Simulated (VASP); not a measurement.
# Cd (P6_3/mmc) in VASP: notebook

The runs below take Cd through single point, with PBEsol.

Everything below comes from runs of VASP 6.6.1. Logs are shortened: lines on timing, memory, paths and dates and some standing lists are left out, and cuts for length are marked.

### Step 1. The cell of the first run

Symmetry: P6_3/mmc, No. 194, hexagonal system. Conventional cell: a = 3.074 Å, b = 3.074 Å, c = 5.094 Å, α = 90.00°, β = 90.00°, γ = 120.00°. Within 4.0 Å of Cd (site symmetry -6m2) lie 12 Cd at 3.07 to 3.10 Å.

### Step 2. Single point, PBEsol

File INCAR:

```
SYSTEM = Cd
PREC = Accurate
ENCUT = 500
EDIFF = 1E-6
ISMEAR = -1
SIGMA = 0.05
LREAL = .FALSE.
LASPH = .TRUE.
NELM = 120
ALGO = Normal
ISIF = 2
LWAVE = .FALSE.
LCHARG = .FALSE.
GGA = PS
NBANDS = 19
GGA_COMPAT = .FALSE.
```

File KPOINTS:

```
Automatic mesh
0
G
  8 8 4
  0 0 0
```

File POSCAR:

```
Cd
1.0
    3.0740082837      0.0000000000      0.0000000000
   -1.5370041419      2.6621692651      0.0000000000
    0.0000000000      0.0000000000      5.0937688591
Cd
2
Direct
    0.3333333333      0.6666666667      0.2500000000
    0.6666666667      0.3333333333      0.7500000000
```

Potentials or basis: VASP PAW PBE potentials, release 64 (Cd).

Command:

```sh
> cat potpaw_PBE.64/Cd/POTCAR > POTCAR
> mpirun -np 1 vasp_std > vasp.out
```

OUTCAR:

```text
SYSTEM = Cd
   PREC = Accurate
   ENCUT = 500
   EDIFF = 1E-6
   ISMEAR = -1
   LREAL = .FALSE.
   LASPH = .TRUE.
   NELM = 120
   ISIF = 2
   GGA = PS

 ion  position               nearest neighbor table
   1  0.333  0.667  0.250-   2 3.10   2 3.10   2 3.10   2 3.10   2 3.10   2 3.10
   2  0.667  0.333  0.750-   1 3.10   1 3.10   1 3.10   1 3.10   1 3.10   1 3.10

  LATTYP: Found a hexagonal cell.
 ALAT       =     3.0740082837
 C/A-ratio  =     1.6570446105

  Lattice vectors:

 A1 = (   3.0740082837,   0.0000000000,   0.0000000000)
 A2 = (  -1.5370041419,   2.6621692651,   0.0000000000)
 A3 = (   0.0000000000,   0.0000000000,   5.0937688591)

Analysis of symmetry for initial positions (statically):
=====================================================================
 Subroutine PRICEL returns:
 Original cell was already a primitive cell.

 Routine SETGRP: Setting up the symmetry group for a
 hexagonal supercell.

 Subroutine GETGRP returns: Found 24 space group operations
 (whereof 12 operations were pure point group operations)
 out of a pool of 24 trial point group operations.

The static configuration has the point symmetry D_3d.
 The point group associated with its full space group is D_6h.

Analysis of symmetry for dynamics (positions and initial velocities):
=====================================================================
 Subroutine PRICEL returns:
 Original cell was already a primitive cell.

 Routine SETGRP: Setting up the symmetry group for a
 hexagonal supercell.

 Subroutine GETGRP returns: Found 24 space group operations
 (whereof 12 operations were pure point group operations)
 out of a pool of 24 trial point group operations.

The dynamic configuration has the point symmetry D_3d.
 The point group associated with its full space group is D_6h.

 Subroutine INISYM returns: Found 24 space group operations
 (whereof 12 operations are pure point group operations),
 and found     1 'primitive' translations

----------------------------------------------------------------------------------------

                                     Primitive cell

  volume of cell :      41.6850

  direct lattice vectors                    reciprocal lattice vectors
     3.074008284  0.000000000  0.000000000     0.325308167  0.187816758  0.000000000
    -1.537004142  2.662169265  0.000000000     0.000000000  0.375633516  0.000000000
     0.000000000  0.000000000  5.093768859     0.000000000  0.000000000  0.196318292

  length of vectors
     3.074008284  3.074008284  5.093768859     0.375633516  0.375633516  0.196318292

  position of ions in fractional coordinates (direct lattice)
     0.333333333  0.666666667  0.250000000
     0.666666667  0.333333333  0.750000000

  ion indices of the primitive-cell ions
   primitive index   ion index
                 1           1
                 2           2

----------------------------------------------------------------------------------------

 KPOINTS: Automatic mesh

Automatic generation of k-mesh.
 Grid dimensions read from file:
 generate k-points for:    8    8    4

 Generating k-lattice:

  Cartesian coordinates                     Fractional coordinates (reciprocal lattice)
     0.040663521  0.023477095  0.000000000     0.125000000  0.000000000  0.000000000
     0.000000000  0.046954189  0.000000000     0.000000000  0.125000000  0.000000000
     0.000000000  0.000000000  0.049079573     0.000000000  0.000000000  0.250000000

  Length of vectors
     0.046954189  0.046954189  0.049079573

  Shift w.r.t. Gamma in fractional coordinates (k-lattice)
     0.000000000  0.000000000  0.000000000

 Subroutine IBZKPT returns following result:
 ===========================================

 Found     30 irreducible k-points:

 Following reciprocal coordinates:
            Coordinates               Weight
  0.000000  0.000000  0.000000      1.000000
  0.125000 -0.000000  0.000000      6.000000
  0.250000 -0.000000  0.000000      6.000000
  0.375000 -0.000000  0.000000      6.000000
  0.500000 -0.000000  0.000000      3.000000
  0.125000  0.125000  0.000000      6.000000
[... 16 lines left out ...]
  0.250000 -0.000000  0.500000      6.000000
  0.375000 -0.000000  0.500000      6.000000
 [... further k-points ...]
   k-points           NKPTS =     30   k-points in BZ     NKDIM =     30   number of bands    NBANDS=     19
   number of dos      NEDOS =    301   number of ions     NIONS =      2
   total plane-waves  NPLWV =  23040
   dimension x,y,z NGX =    24 NGY =   24 NGZ =   40
   dimension x,y,z NGXF=    48 NGYF=   48 NGZF=   80
   ions per type =               2
   NGX,Y,Z   is equivalent  to a cutoff of  12.98, 12.98, 13.05 a.u.
   NGXF,Y,Z  is equivalent  to a cutoff of  25.96, 25.96, 26.11 a.u.
 SYSTEM =  Cd
   PREC   = accura    normal or accurate (medium, high low for compatibility)
   ISTART =      0    job   : 0-new  1-cont  2-samecut
   ICHARG =      2    charge: 1-file 2-atom 10-const
   ISPIN  =      1    spin polarized calculation?
   LNONCOLLINEAR =      F non collinear calculations
   LSORBIT =      F    spin-orbit coupling
   LASPH  =      T    aspherical Exc in radial PAW
   ENCUT  =  500.0 eV  36.75 Ry    6.06 a.u.   5.60  5.60  9.29*2*pi/ulx,y,z
   NELM   =    120;   NELMIN=  2; NELMDL= -5     # of ELM steps
   EDIFF  = 0.1E-05   stopping-criterion for ELM
   LREAL  =      F    real-space projection
   EDIFFG = 0.1E-04   stopping-criterion for IOM
   NSW    =      0    number of steps for IOM
   IBRION =     -1    ionic relax: 0-MD 1-quasi-New 2-CG
   NFREE  =      0    steps in history (QN), initial steepest desc. (CG)
   ISIF   =      2    stress and relaxation
   ISYM   =      2    0-nonsym 1-usesym 2-fastsym
   POTIM  = 0.5000    time-step for ionic-motion
   TEBEG  =    0.0;   TEEND  =   0.0 temperature during run
   PSTRESS=    0.0 pullay stress
   NELECT =      24.0000    total number of electrons
   NUPDOWN=      -1.0000    fix difference up-down
   EMIN   =  10.00;   EMAX   =-10.00  energy-range for DOS
   EFERMI =   0.00;   METHOD = LEGACY
   ISMEAR =    -1;   SIGMA  =   0.05  broadening in eV -4-tet -1-fermi 0-gaus
   EFERMI_NEDOS =   21; number of points for ismear=-14 and -15
   IALGO  =     38    algorithm
   IMIX   =      4    mixing-type and parameters
     AMIX     =   0.40;   BMIX     =  1.00
     AMIX_MAG =   1.60;   BMIX_MAG =  1.00
  volume/ion in A,a.u.               =      20.84       140.65
  Fermi-wavevector in a.u.,A,eV,Ry     =   1.361921  2.573658 25.236480  1.854829
  Thomas-Fermi vector in A             =   2.488455
   LORBIT       =      0    0 simple, 1 ext, 2 COOP (PROOUT), +10 PAW based schemes
   GGA     = PS    functional components
   LHFCALC =     F    Hartree Fock is set to
   AEXX    =    0.0000 exact exchange contribution
   IVDW    =     0    specifies the selected vdW correction
   LEPSILON=     F    determine dielectric tensor
   LRPA    =     F    only Hartree local field effects (RPA)
 non-spin polarized calculation
  energy-cutoff  :      500.00
  volume of cell :       41.69
 maximum number of plane-waves:      1099
 NGX is ok and might be reduce to    24

 number of electron      24.0000002 magnetization

 Free energy of the ion-electron system (eV)
  ---------------------------------------------------
  ext. energy  EPLUGINS =         0.00000000
  ---------------------------------------------------
  free energy    TOTEN  =        -2.41020793 eV

  energy without entropy =       -2.40876688  energy(sigma->0) =       -2.40948741

 E-fermi :   2.9273     XC(G=0): -11.4162

 val. band max:        2.8290813984   @ k =   0.5000  -0.0000   0.5000
 cond. band min:       3.3193729855   @ k =   0.3750   0.1250   0.2500
 fundamental gap:      0.4902915871
 Fermi energy:         2.9273487377

 k-point     1 :       0.0000    0.0000    0.0000
  band No.  band energies     occupation
      1      -6.8109      2.00000
      2      -6.2658      2.00000
      3      -6.1796      2.00000
      4      -6.1707      2.00000
      5      -6.1707      2.00000
      6      -6.0710      2.00000
[... 11 lines left out ...]
     18      18.0511      0.00000
     19      18.0666      0.00000

 k-point     2 :       0.1250   -0.0000    0.0000
  band No.  band energies     occupation
      1      -6.7044      2.00000
      2      -6.3177      2.00000
      3      -6.1534      2.00000
      4      -6.0888      2.00000
      5      -6.0491      2.00000
      6      -5.9627      2.00000
[... 11 lines left out ...]
     18      18.0826      0.00000
     19      18.1682      0.00000

 k-point     3 :       0.2500   -0.0000    0.0000
  band No.  band energies     occupation
      1      -6.6940      2.00000
      2      -6.3828      2.00000
      3      -6.2584      2.00000
      4      -6.1535      2.00000
      5      -6.0429      2.00000
      6      -5.8935      2.00000
[... 11 lines left out ...]
     18      15.0788      0.00000
     19      17.7096      0.00000

 k-point     4 :       0.3750   -0.0000    0.0000
  band No.  band energies     occupation
      1      -6.8576      2.00000
      2      -6.5672      2.00000
      3      -6.5381      2.00000
      4      -6.1482      2.00000
      5      -5.9651      2.00000
      6      -5.9307      2.00000
[... 11 lines left out ...]
     18      14.7042      0.00000
     19      16.5376      0.00000

 k-point     5 :       0.5000   -0.0000    0.0000
  band No.  band energies     occupation
      1      -6.9323      2.00000
      2      -6.6872      2.00000
      3      -6.6069      2.00000
      4      -6.1892      2.00000
      5      -5.9809      2.00000
      6      -5.8926      2.00000
[... 11 lines left out ...]
     18      14.5873      0.00000
     19      15.9351      0.00000
[... 334 lines left out ...]
      2      -6.5415      2.00000
      3      -6.1982      2.00000
      4      -6.1982      2.00000
      5      -6.1982      2.00000
      6      -6.1982      2.00000
[... 11 lines left out ...]
     18      17.3144      0.00000
     19      17.3144      0.00000

 k-point    22 :       0.1250   -0.0000    0.5000
  band No.  band energies     occupation
      1      -6.4444      2.00000
      2      -6.4444      2.00000
      3      -6.2471      2.00000
      4      -6.2471      2.00000
      5      -6.0942      2.00000
      6      -6.0942      2.00000
[... 11 lines left out ...]
     18      15.9332      0.00000
     19      16.5275      0.00000

 k-point    23 :       0.2500   -0.0000    0.5000
  band No.  band energies     occupation
      1      -6.5247      2.00000
      2      -6.5247      2.00000
      3      -6.3346      2.00000
      4      -6.3346      2.00000
      5      -5.8726      2.00000
      6      -5.8726      2.00000
[... 11 lines left out ...]
     18      14.0384      0.00000
     19      15.8037      0.00000

 k-point    24 :       0.3750   -0.0000    0.5000
  band No.  band energies     occupation
      1      -6.6986      2.00000
      2      -6.6986      2.00000
      3      -6.5292      2.00000
      4      -6.5292      2.00000
      5      -5.7807      2.00000
      6      -5.7807      2.00000
[... 11 lines left out ...]
     18      12.6813      0.00000
     19      15.2791      0.00000

 [... further k-points ...]
[... 5 lines left out ...]
  --------------------------------------------------------------------------------------
  -------------------------------------------------------------------------------------
  Total       -0.1454985     -0.1454985     -0.1606883      0.0000000      0.0000000      0.0000000
  in kB       -5.5922826     -5.5922826     -6.1761067      0.0000000      0.0000000      0.0000000
  external PRESSURE =      -5.7868906 kB  Pullay stress =       0.0000000 kB

 VOLUME and BASIS-vectors are now :
 -----------------------------------------------------------------------------
  energy-cutoff  :      500.00
  volume of cell :       41.69
      direct lattice vectors                 reciprocal lattice vectors
     3.074008284  0.000000000  0.000000000     0.325308167  0.187816758  0.000000000
    -1.537004142  2.662169265  0.000000000     0.000000000  0.375633516  0.000000000
     0.000000000  0.000000000  5.093768859     0.000000000  0.000000000  0.196318292

 POSITION                                       TOTAL-FORCE (eV/Angst)
 -----------------------------------------------------------------------------------
     -0.00000      1.77478      1.27344         0.000000      0.000000      0.000000
      1.53700      0.88739      3.82033        -0.000000     -0.000000      0.000000
 -----------------------------------------------------------------------------------
    total drift:                               -0.000000      0.000000     -0.000000

  FREE ENERGIE OF THE ION-ELECTRON SYSTEM (eV)
  ---------------------------------------------------
  free  energy   TOTEN  =        -2.4102079304 eV

  energy  without entropy=       -2.4087668799  energy(sigma->0) =       -2.40948741
```

Wall time 11 s (1 thread of Intel Xeon 8481C, shared host); peak memory 0.16 GiB.

What came out:

```yaml
Free_energy: -2.4102 eV
Pressure: -0.6 GPa
Band_gap_on_the_k_mesh: zero (bands 12 and 13 overlap by 3.02 eV)
```

Levels at points of the mesh, in eV from the Fermi level:
| k point | band 8 | band 9 | band 10 | band 11 | band 12 | band 13 | band 14 | band 15 | band 16 | band 17 |
| --- | --- | --- | --- | --- | --- | --- | --- | --- | --- | --- |
| (0.00, 0.00, 0.00) | -8.79 | -8.79 | -8.30 | -8.30 | -2.55 | -1.39 | 13.18 | 13.18 | 13.54 | 14.52 |
| (0.50, 0.00, 0.00) | -8.23 | -8.22 | -8.16 | -2.75 | -2.38 | 2.93 | 3.29 | 4.12 | 5.79 | 7.14 |
| (0.00, 0.00, 0.50) | -8.47 | -8.47 | -8.47 | -7.28 | -7.28 | 6.22 | 6.22 | 13.90 | 13.90 | 14.39 |
| (0.50, 0.00, 0.50) | -8.28 | -8.18 | -8.18 | -1.72 | -1.72 | -0.10 | -0.10 | 9.26 | 9.26 | 9.96 |

Caveat: the PAW data sets were made with another functional, which shifts forces and pressure a little.

### Step 3. Single point, PBEsol

This run uses another cell than the first one, of 20.23 Å³/atom.

File INCAR:

```
SYSTEM = Cd
PREC = Accurate ; ENCUT = 500
EDIFF = 1E-6 ; ISMEAR = -1
SIGMA = 0.05 ; LREAL = .FALSE.
LASPH = .TRUE. ; NELM = 120
ALGO = Normal ; ISIF = 2
LWAVE = .FALSE. ; LCHARG = .TRUE.
GGA = PS ; LELF = .TRUE.
LVHAR = .TRUE. ; NBANDS = 19
GGA_COMPAT = .FALSE.
```

File KPOINTS:

```
regular mesh
0
G
  8 8 4
  0 0 0
```

File POSCAR:

```
Cd
1.0
    3.0434191074      0.0000000000      0.0000000000
   -1.5217095537      2.6356782613      0.0000000000
    0.0000000000      0.0000000000      5.0430812293
Cd
2
Direct
    0.3333333333      0.6666666667      0.2500000000
    0.6666666667      0.3333333333      0.7500000000
```

Potentials or basis: VASP PAW PBE potentials, release 64 (Cd).

Command:

```sh
> cat potpaw_PBE.64/Cd/POTCAR > POTCAR
> mpirun -np 1 vasp_std > vasp.out
```

It took 9 s on 1 thread of Intel Xeon 8481C, shared host; peak memory 0.16 GiB.

It converged, with:

```yaml
Free_energy: -2.4071 eV
Pressure: 1.5 GPa
Band_gap_on_the_k_mesh: zero (bands 12 and 13 overlap by 3.02 eV)
```

Levels at points of the mesh, in eV from the Fermi level:
```
           k point  band 8  band 9  band 10  band 11  band 12  band 13  band 14  band 15  band 16  band 17
(0.00, 0.00, 0.00)   -8.91   -8.91    -8.39    -8.39    -2.74    -1.39    13.43    13.43    13.60    14.66
(0.50, 0.00, 0.00)   -8.31   -8.30    -8.23    -2.89    -2.45     2.94     3.27     4.25     5.85     7.20
(0.00, 0.00, 0.50)   -8.57   -8.57    -8.57    -7.51    -7.51     6.31     6.31    13.96    13.96    14.64
(0.50, 0.00, 0.50)   -8.37   -8.26    -8.26    -1.87    -1.87    -0.08    -0.08     9.39     9.39    10.10
```

Caveat: the PAW data sets were made with another functional, which shifts forces and pressure a little.

### Step 4. Single point, PBEsol

This run uses another cell than the first one, of 20.53 Å³/atom.

File INCAR:

```
SYSTEM = Cd
PREC = Accurate ; ENCUT = 500
EDIFF = 1E-6 ; ISMEAR = -1
SIGMA = 0.05 ; LREAL = .False.
LASPH = .True. ; NELM = 120
ALGO = Normal ; ISIF = 2
LWAVE = .False. ; LCHARG = .False.
GGA = PS ; NBANDS = 19
GGA_COMPAT = .False.
```

File KPOINTS:

```
regular mesh
0
Gamma
  8 8 4
  0 0 0
```

File POSCAR:

```
Cd
1.0
    3.0587901717      0.0000000000      0.0000000000
   -1.5293950858      2.6489899935      0.0000000000
    0.0000000000      0.0000000000      5.0685517686
Cd
2
Direct
    0.3333333333      0.6666666667      0.2500000000
    0.6666666667      0.3333333333      0.7500000000
```

Command:

```sh
> cat potpaw_PBE.64/Cd/POTCAR > POTCAR
> mpirun -np 1 vasp_std > vasp.out
```

Wall time 14 s (1 thread of Intel Xeon 8481C, shared host); peak memory 0.16 GiB.

Results (log left out):

| Quantity | Value |
| --- | --- |
| Free energy | -2.4106 eV |
| Pressure | 0.4 GPa |
| Band gap on the k mesh | zero (bands 12 and 13 overlap by 3.02 eV) |

Levels at points of the mesh, in eV from the Fermi level:
| k point | band 9 | band 10 | band 11 | band 12 | band 13 | band 14 | band 15 | band 16 |
| --- | --- | --- | --- | --- | --- | --- | --- | --- |
| (0.00, 0.00, 0.00) | -8.85 | -8.34 | -8.34 | -2.64 | -1.38 | 13.31 | 13.31 | 13.58 |
| (0.50, 0.00, 0.00) | -8.26 | -8.19 | -2.82 | -2.41 | 2.94 | 3.28 | 4.19 | 5.82 |
| (0.00, 0.00, 0.50) | -8.51 | -8.51 | -7.39 | -7.39 | 6.27 | 6.27 | 13.93 | 13.93 |
| (0.50, 0.00, 0.50) | -8.21 | -8.21 | -1.79 | -1.79 | -0.09 | -0.09 | 9.33 | 9.33 |

Caveat: the PAW data sets were made with another functional, which shifts forces and pressure a little.

### Step 5. The runs side by side

```tsv
cell	gap on the mesh (eV)	pressure (GPa)
a = 3.074, b = 3.074, c = 5.094 Å, angles 90.0, 90.0, 120.0°, 2 atoms	none	-0.6
a = 3.043, b = 3.043, c = 5.043 Å, angles 90.0, 90.0, 120.0°, 2 atoms	none	1.5
a = 3.059, b = 3.059, c = 5.069 Å, angles 90.0, 90.0, 120.0°, 2 atoms	none	0.4
```

Alike in all rows: task single point; level PBEsol; potentials or basis VASP PAW PBE potentials, release 64 (Cd); no spin polarisation; k mesh 8 × 8 × 4; cutoff (eV) 500; smearing fermi-dirac 0.05 eV.

Caveats: the PAW data sets were made with another functional, which shifts forces and pressure a little.

Absolute energies hang on the potentials; compare differences alone.

The gap in the log of VASP goes by the Fermi energy; the results here count the filled bands.